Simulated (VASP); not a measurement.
# MgO in VASP: notebook

The runs below take MgO through single point, with PBE+D3(BJ).

Program: VASP 6.6.1. These are calculated values, not measurements. Logs are shortened: lines on timing, memory, paths and dates and some standing lists are left out, and cuts for length are marked.

## 1. The cell of the first run

The cell holds a slab with vacuum, 4 atoms: a = 3.295 Å, b = 3.295 Å, c = 17.500 Å, α = 90.00°, β = 90.00°, γ = 120.00°.

## 2. Single point, PBE+D3(BJ) (layers slid over each other)

Contents of INCAR:

```
SYSTEM = MgO
PREC = Accurate ; ENCUT = 520
EDIFF = 1E-6 ; ISMEAR = 0
SIGMA = 0.05 ; LREAL = .False.
LASPH = .True. ; NELM = 120
ALGO = Normal ; ISIF = 2
LWAVE = .False. ; LCHARG = .True.
LDIPOL = .True. ; IDIPOL = 3
DIPOL = 0.5 0.5 0.380 ; GGA = PE
IVDW = 12 ; LELF = .True.
LVHAR = .True. ; LVACPOTAV = .True.
NBANDS = 16 ; GGA_COMPAT = .False.
NELMDL = -8
```

Contents of KPOINTS:

```
regular mesh
0
Gamma
  9 9 1
  0 0 0
```

Contents of POSCAR:

```
MgO
1.0
    3.2945171183      0.0000000000      0.0000000000
   -1.6472585592      2.8531355176      0.0000000000
    0.0000000000      0.0000000000     17.5000000000
Mg O
2 2
Direct
    0.3333333333      0.6666666667      0.2571428571
    1.0000000000      0.0000000000      0.5028571429
    0.6666666667      0.3333333333      0.2571428571
    0.6666666667      0.3333333333      0.5028571429
```

Potentials or basis: VASP PAW PBE potentials, release 64 (Mg, O).

Started as:

```console
$ cat potpaw_PBE.64/Mg/POTCAR potpaw_PBE.64/O/POTCAR > POTCAR
$ mpirun -np 1 vasp_std > vasp.out
```

OUTCAR:

```text
SYSTEM = MgO
   PREC = Accurate
   ENCUT = 520
   EDIFF = 1E-6
   ISMEAR = 0
   LREAL = .False.
   LASPH = .True.
   NELM = 120
   ISIF = 2
   GGA = PE
   IVDW = 12
   NELMDL = -8
 IVDW          = 12

 ion  position               nearest neighbor table
   1  0.333  0.667  0.257-   3 1.90   3 1.90   3 1.90
   2  0.000  0.000  0.503-   4 1.90   4 1.90   4 1.90
   3  0.667  0.333  0.257-   1 1.90   1 1.90   1 1.90
   4  0.667  0.333  0.503-   2 1.90   2 1.90   2 1.90

  LATTYP: Found a hexagonal cell.
 ALAT       =     3.2945171183
 C/A-ratio  =     5.3118558416

  Lattice vectors:

 A1 = (   3.2945171183,   0.0000000000,   0.0000000000)
 A2 = (  -1.6472585592,   2.8531355176,   0.0000000000)
 A3 = (   0.0000000000,   0.0000000000,  17.5000000000)

Analysis of symmetry for initial positions (statically):
=====================================================================
 Subroutine PRICEL returns:
 Original cell was already a primitive cell.

 Routine SETGRP: Setting up the symmetry group for a
 hexagonal supercell.

 Subroutine GETGRP returns: Found 12 space group operations
 (whereof  6 operations were pure point group operations)
 out of a pool of 24 trial point group operations.

The static configuration has the point symmetry C_3v.
 The point group associated with its full space group is D_3d.

Analysis of symmetry for dynamics (positions and initial velocities):
=====================================================================
 Subroutine PRICEL returns:
 Original cell was already a primitive cell.

 Routine SETGRP: Setting up the symmetry group for a
 hexagonal supercell.

 Subroutine GETGRP returns: Found 12 space group operations
 (whereof  6 operations were pure point group operations)
 out of a pool of 24 trial point group operations.

The dynamic configuration has the point symmetry C_3v.
 The point group associated with its full space group is D_3d.

 Subroutine INISYM returns: Found 12 space group operations
 (whereof  6 operations are pure point group operations),
 and found     1 'primitive' translations

----------------------------------------------------------------------------------------

                                     Primitive cell

  volume of cell :     164.4948

  direct lattice vectors                    reciprocal lattice vectors
     3.294517118  0.000000000  0.000000000     0.303534620  0.175245794  0.000000000
    -1.647258559  2.853135518  0.000000000     0.000000000  0.350491589  0.000000000
     0.000000000  0.000000000 17.500000000     0.000000000  0.000000000  0.057142857

  length of vectors
     3.294517118  3.294517118 17.500000000     0.350491589  0.350491589  0.057142857

  position of ions in fractional coordinates (direct lattice)
     0.333333333  0.666666667  0.257142857
     0.000000000  0.000000000  0.502857143
     0.666666667  0.333333333  0.257142857
     0.666666667  0.333333333  0.502857143

  ion indices of the primitive-cell ions
   primitive index   ion index
                 1           1
                 2           2
                 3           3
                 4           4

----------------------------------------------------------------------------------------

 KPOINTS: regular mesh

Automatic generation of k-mesh.
 Grid dimensions read from file:
 generate k-points for:    9    9    1

 Generating k-lattice:

  Cartesian coordinates                     Fractional coordinates (reciprocal lattice)
     0.033726069  0.019471755  0.000000000     0.111111111 -0.000000000  0.000000000
     0.000000000  0.038943510  0.000000000     0.000000000  0.111111111  0.000000000
     0.000000000  0.000000000  0.057142857     0.000000000  0.000000000  1.000000000

  Length of vectors
     0.038943510  0.038943510  0.057142857

  Shift w.r.t. Gamma in fractional coordinates (k-lattice)
     0.000000000  0.000000000  0.000000000

 Subroutine IBZKPT returns following result:
 ===========================================

 Found     12 irreducible k-points:

 Following reciprocal coordinates:
            Coordinates               Weight
  0.000000  0.000000  0.000000      1.000000
  0.111111 -0.000000  0.000000      6.000000
  0.222222 -0.000000  0.000000      6.000000
  0.333333 -0.000000  0.000000      6.000000
  0.444444 -0.000000  0.000000      6.000000
  0.111111  0.111111  0.000000      6.000000
  0.222222  0.111111  0.000000     12.000000
  0.333333  0.111111  0.000000     12.000000
  0.444444  0.111111  0.000000      6.000000
  0.222222  0.222222  0.000000      6.000000
  0.333333  0.222222  0.000000     12.000000
  0.333333  0.333333  0.000000      2.000000
   k-points           NKPTS =     12   k-points in BZ     NKDIM =     12   number of bands    NBANDS=     16
   number of dos      NEDOS =    301   number of ions     NIONS =      4
   total plane-waves  NPLWV = 109760
   dimension x,y,z NGX =    28 NGY =   28 NGZ =  140
   dimension x,y,z NGXF=    56 NGYF=   56 NGZF=  280
   ions per type =               2   2
   NGX,Y,Z   is equivalent  to a cutoff of  14.13, 14.13, 13.30 a.u.
   NGXF,Y,Z  is equivalent  to a cutoff of  28.26, 28.26, 26.60 a.u.
 SYSTEM =  MgO
   PREC   = accura    normal or accurate (medium, high low for compatibility)
   ISTART =      0    job   : 0-new  1-cont  2-samecut
   ICHARG =      2    charge: 1-file 2-atom 10-const
   ISPIN  =      1    spin polarized calculation?
   LNONCOLLINEAR =      F non collinear calculations
   LSORBIT =      F    spin-orbit coupling
   LASPH  =      T    aspherical Exc in radial PAW
   ENCUT  =  520.0 eV  38.22 Ry    6.18 a.u.   6.13  6.13 32.54*2*pi/ulx,y,z
   NELM   =    120;   NELMIN=  2; NELMDL= -8     # of ELM steps
   EDIFF  = 0.1E-05   stopping-criterion for ELM
   LREAL  =      F    real-space projection
   EDIFFG = 0.1E-04   stopping-criterion for IOM
   NSW    =      0    number of steps for IOM
   IBRION =     -1    ionic relax: 0-MD 1-quasi-New 2-CG
   NFREE  =      0    steps in history (QN), initial steepest desc. (CG)
   ISIF   =      2    stress and relaxation
   ISYM   =      2    0-nonsym 1-usesym 2-fastsym
   POTIM  = 0.5000    time-step for ionic-motion
   TEBEG  =    0.0;   TEEND  =   0.0 temperature during run
   PSTRESS=    0.0 pullay stress
   NELECT =      16.0000    total number of electrons
   NUPDOWN=      -1.0000    fix difference up-down
   EMIN   =  10.00;   EMAX   =-10.00  energy-range for DOS
   EFERMI =   0.00;   METHOD = LEGACY
   ISMEAR =     0;   SIGMA  =   0.05  broadening in eV -4-tet -1-fermi 0-gaus
   EFERMI_NEDOS =   21; number of points for ismear=-14 and -15
   IALGO  =     38    algorithm
   IMIX   =      4    mixing-type and parameters
     AMIX     =   0.40;   BMIX     =  1.00
     AMIX_MAG =   1.60;   BMIX_MAG =  1.00
  volume/ion in A,a.u.               =      41.12       277.52
  Fermi-wavevector in a.u.,A,eV,Ry     =   0.752889  1.422753  7.712344  0.566841
  Thomas-Fermi vector in A             =   1.850203
   LORBIT       =      0    0 simple, 1 ext, 2 COOP (PROOUT), +10 PAW based schemes
   GGA     = PE    functional components
   LHFCALC =     F    Hartree Fock is set to
   AEXX    =    0.0000 exact exchange contribution
   IVDW    =    12    specifies the selected vdW correction
   LEPSILON=     F    determine dielectric tensor
   LRPA    =     F    only Hartree local field effects (RPA)
 non-spin polarized calculation
 Gauss-broadening in eV      SIGMA  =   0.05
  energy-cutoff  :      520.00
  volume of cell :      164.49
 maximum number of plane-waves:      4470
 NGX is ok and might be reduce to    28
   NGX = 13   NGY = 13   NGZ = 65

 dipolmoment           0.000000      0.000000     -0.000002 electrons x Angstroem

 number of electron      15.9999996 magnetization

 dipolmoment           0.000000      0.000000      0.000001 electrons x Angstroem

 Free energy of the ion-electron system (eV)
  ---------------------------------------------------
  ext. energy  EPLUGINS =         0.00000000
  ---------------------------------------------------
  free energy    TOTEN  =       -21.96656682 eV

  energy without entropy =      -21.96656682  energy(sigma->0) =      -21.96656682

 E-fermi :  -3.3156     XC(G=0):  -3.8541

 val. band max:       -3.5904337881   @ k =   0.3333   0.3333   0.0000
 cond. band min:      -0.6505963714   @ k =   0.0000   0.0000   0.0000
 fundamental gap:      2.9398374167
 Fermi energy:        -3.3156301994

 k-point     1 :       0.0000    0.0000    0.0000
  band No.  band energies     occupation
      1     -19.0138      2.00000
      2     -19.0035      2.00000
      3      -4.8175      2.00000
      4      -4.4277      2.00000
      5      -3.9912      2.00000
      6      -3.9912      2.00000
[... 8 lines left out ...]
     15       4.9126      0.00000
     16       7.6380      0.00000

 k-point     2 :       0.1111   -0.0000    0.0000
  band No.  band energies     occupation
      1     -18.9674      2.00000
      2     -18.9575      2.00000
      3      -4.7226      2.00000
      4      -4.3724      2.00000
      5      -4.3231      2.00000
      6      -4.2719      2.00000
[... 8 lines left out ...]
     15       5.1400      0.00000
     16       7.8393      0.00000

 k-point     3 :       0.2222   -0.0000    0.0000
  band No.  band energies     occupation
      1     -18.8476      2.00000
      2     -18.8388      2.00000
      3      -5.0101      2.00000
      4      -4.9522      2.00000
      5      -4.4439      2.00000
      6      -4.1352      2.00000
[... 8 lines left out ...]
     15       5.7627      0.00000
     16       7.9316      0.00000

 k-point     4 :       0.3333   -0.0000    0.0000
  band No.  band energies     occupation
      1     -18.7070      2.00000
      2     -18.6997      2.00000
      3      -5.6174      2.00000
      4      -5.5570      2.00000
      5      -4.1656      2.00000
      6      -4.1562      2.00000
[... 8 lines left out ...]
     15       6.2673      0.00000
     16       6.8412      0.00000

 k-point     5 :       0.4444   -0.0000    0.0000
  band No.  band energies     occupation
      1     -18.6125      2.00000
      2     -18.6061      2.00000
      3      -5.9654      2.00000
      4      -5.9060      2.00000
      5      -4.2145      2.00000
      6      -4.2040      2.00000
[... 8 lines left out ...]
     15       6.3408      0.00000
     16       6.3484      0.00000

 k-point     6 :       0.1111    0.1111    0.0000
  band No.  band energies     occupation
      1     -18.8843      2.00000
      2     -18.8751      2.00000
      3      -4.8072      2.00000
      4      -4.7485      2.00000
      5      -4.5207      2.00000
      6      -4.1980      2.00000
[... 8 lines left out ...]
     15       5.5700      0.00000
     16       8.0103      0.00000

 k-point     7 :       0.2222    0.1111    0.0000
  band No.  band energies     occupation
      1     -18.7537      2.00000
      2     -18.7459      2.00000
      3      -5.3594      2.00000
      4      -5.2996      2.00000
      5      -4.2376      2.00000
      6      -4.2276      2.00000
[... 8 lines left out ...]
     15       6.3248      0.00000
     16       7.2448      0.00000

 k-point     8 :       0.3333    0.1111    0.0000
  band No.  band energies     occupation
      1     -18.6355      2.00000
      2     -18.6290      2.00000
      3      -5.7738      2.00000
      4      -5.7155      2.00000
      5      -4.3619      2.00000
      6      -4.3465      2.00000
[... 8 lines left out ...]
     15       6.0933      0.00000
     16       6.7288      0.00000

 k-point     9 :       0.4444    0.1111    0.0000
  band No.  band energies     occupation
      1     -18.5880      2.00000
      2     -18.5819      2.00000
      3      -5.9244      2.00000
      4      -5.8672      2.00000
      5      -4.4117      2.00000
      6      -4.3948      2.00000
[... 8 lines left out ...]
     15       6.7172      0.00000
     16       6.7695      0.00000

 k-point    10 :       0.2222    0.2222    0.0000
  band No.  band energies     occupation
      1     -18.6450      2.00000
      2     -18.6384      2.00000
      3      -5.5990      2.00000
      4      -5.5419      2.00000
      5      -4.5441      2.00000
      6      -4.5240      2.00000
[... 8 lines left out ...]
     15       6.3206      0.00000
     16       6.8430      0.00000

 k-point    11 :       0.3333    0.2222    0.0000
  band No.  band energies     occupation
      1     -18.5730      2.00000
      2     -18.5671      2.00000
      3      -5.6762      2.00000
      4      -5.6242      2.00000
      5      -4.8140      2.00000
      6      -4.7859      2.00000
[... 8 lines left out ...]
     15       6.4228      0.00000
     16       6.8407      0.00000

 k-point    12 :       0.3333    0.3333    0.0000
  band No.  band energies     occupation
      1     -18.5485      2.00000
      2     -18.5427      2.00000
      3      -5.3487      2.00000
      4      -5.3487      2.00000
      5      -5.2477      2.00000
      6      -5.2477      2.00000
[... 8 lines left out ...]
     15       6.6005      0.00000
     16       7.3811      0.00000

------------------------ aborting loop because EDIFF is reached ----------------------------------------

 Edisp (eV)   -0.40992

 E8    (eV) :    -0.1648

  FORCE on cell =-STRESS in cart. coord.  units (eV):
  Direction    XX          YY          ZZ          XY          YZ          ZX
  --------------------------------------------------------------------------------------
  -------------------------------------------------------------------------------------
  Total      -0.17116    -0.17116    -0.30893     0.00000     0.00000     0.00000
  in kB      -1.66709    -1.66709    -3.00898     0.00000     0.00000     0.00000
  external pressure =       -2.11 kB  Pullay stress =        0.00 kB

 VOLUME and BASIS-vectors are now :
 -----------------------------------------------------------------------------
  energy-cutoff  :      520.00
  volume of cell :      164.49
      direct lattice vectors                 reciprocal lattice vectors
     3.294517118  0.000000000  0.000000000     0.303534620  0.175245794  0.000000000
    -1.647258559  2.853135518  0.000000000     0.000000000  0.350491589  0.000000000
     0.000000000  0.000000000 17.500000000     0.000000000  0.000000000  0.057142857

 POSITION                                       TOTAL-FORCE (eV/Angst)
 -----------------------------------------------------------------------------------
     -0.00000      1.90209      4.50000         0.000000     -0.000000      0.065838
      0.00000      0.00000      8.80000         0.000000      0.000000     -0.065838
      1.64726      0.95105      4.50000         0.000000      0.000000     -0.005151
      1.64726      0.95105      8.80000        -0.000000     -0.000000      0.005151
 -----------------------------------------------------------------------------------
    total drift:                               -0.000000      0.000000      0.000065

  FREE ENERGIE OF THE ION-ELECTRON SYSTEM (eV)
  ---------------------------------------------------
  free  energy   TOTEN  =       -22.3764903546 eV

  energy  without entropy=      -22.3764903546  energy(sigma->0) =      -22.37649035

 vacuum level on the upper side and lower side of the slab         1.885         1.885
```

Wall time 83 s (1 thread of Intel Xeon (Emerald Rapids), shared host); peak memory 0.32 GiB.

What came out:

- Free energy: -22.3765 eV
- Largest force: 0.066 eV/Å
- Band gap on the k mesh: 2.94 eV (least direct gap 3.33 eV)
- Dispersion energy per atom: -0.102 eV

Forces in eV/Å, atoms in the order of the input:
```
Mg   0.000  0.000  0.066
Mg   0.000  0.000 -0.066
O    0.000  0.000 -0.005
O    0.000  0.000  0.005
```

Levels at points of the mesh, in eV from the valence-band top:
```
           k point  band 4  band 5  band 6  band 7  band 8  band 9  band 10  band 11  band 12  band 13
(0.00, 0.00, 0.00)   -0.84   -0.40   -0.40   -0.40   -0.40    2.94     3.95     5.04     6.22     6.26
```

Caveat: the cell differs from its parent crystal (layers slid over each other).

[end of part 1 of 3]
